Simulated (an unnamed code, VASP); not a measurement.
**Two plane-wave programs on Li3ZrN2**

File INCAR:

```
SYSTEM = Li3ZrN2
  PREC = Accurate
  ENCUT = 600
  EDIFF = 1E-6
  ISMEAR = 0
  SIGMA = 0.1
  LREAL = .False.
  LASPH = .True.
  NELM = 100
  ALGO = Normal
  ISIF = 3
  LWAVE = .False.
  LCHARG = .False.
  GGA = PE
  IBRION = 2
  NSW = 100
  EDIFFG = -0.01
```

The input KPOINTS:

```
regular mesh
0
Gamma
  12 12 6
  0 0 0
```

File POSCAR:

```
Li3ZrN2
1.0
    3.3227203388      0.0000000000      0.0000000000
   -1.6613601694      2.8775602230      0.0000000000
    0.0000000000      0.0000000000      5.6726244455
Li Zr N
3 1 2
Direct
    0.0000000000      0.0000000000      0.5000000000
    0.3333333333      0.6666666667      0.6587352985
    0.6666666667      0.3333333333      0.3412647015
    0.0000000000      0.0000000000      0.0000000000
    0.6666666667      0.3333333333      0.7482858624
    0.3333333333      0.6666666667      0.2517141376
```

Input for the unnamed code:

```yaml
crystal:
  lattice:
    - [3.3227203388, 0.0, 0.0]
    - [-1.6613601694, 2.877560223, 0.0]
    - [0.0, 0.0, 5.6726244455]
  atoms:
    - { symbol: Li, position: [0.0, 0.0, 0.5] }
    - { symbol: Li, position: [0.3333333333, 0.6666666667, 0.6587352985] }
    - { symbol: Li, position: [0.6666666667, 0.3333333333, 0.3412647015] }
    - { symbol: Zr, position: [0.0, 0.0, 0.0] }
    - { symbol: "N", position: [0.6666666667, 0.3333333333, 0.7482858624] }
    - { symbol: "N", position: [0.3333333333, 0.6666666667, 0.2517141376] }
basis:
  ecutwfc: 420
kpoints:
  mp_grid: { grid: [12, 12, 6] }
hamiltonian:
  xc: pbe
scf:
  occupations: { method: gaussian, width: 0.1 }
output:
  forces: true
  stress: true
  eigenvalues: true
relax:
  adjacent_minimum: "off"
  f_tol: 0.01
  max_steps: 80
  cell: { stress_tol: 0.05 }
```

Alike in both runs: task relaxation of cell and atoms; functional PBE; k mesh 12 × 12 × 6; occupations gaussian, width 0.1 eV; no spin polarisation.

|  | VASP | unnamed code |
| --- | --- | --- |
| version | VASP 6.6.1 | unnamed code |
| potentials or method | VASP PAW PBE potentials, release 64 (Li_sv, Zr_sv, N) | scalar-relativistic, plane waves, PAW |
| plane-wave cutoff (eV) | 600 | 420 |
| valence electrons in the cell | 31 | 31 |

```csv
,VASP,unnamed code,unnamed code less VASP
"gap on the k mesh at the Fermi level, each at its own relaxed structure (eV)",none,none,-
relaxed volume (Å³/atom),9.06,9.07,+0.010
relaxed length of the cell vector where the two differ most in proportion (Å),5.728,5.738,+0.0100
```

A gap of «none» marks a metal or a gap that the smearing closes.

Noted on VASP's run: the cutoff is under 1.25 times that of the potentials, so the pressure is a little rough.

Run times:

|  | unnamed code | VASP |
| --- | --- | --- |
| wall time | 67 s | not given |
| run on | 1 thread | 1 core |
| processor | Intel Xeon at 2.7 GHz | Intel Xeon Platinum 8488C (Sapphire Rapids) |
| launch command | `dft run input.yaml --threads 1 --pin off --max-ram 2560MiB --backend cpu --events-out ev --progress --plain --runs-dir out` | `mpirun -np 1 vasp_std > vasp.out` |

Each run was timed once on a shared host, so it is rough. The unnamed code's time covers its whole relaxation, of 7 steps. The unnamed code was a development build.
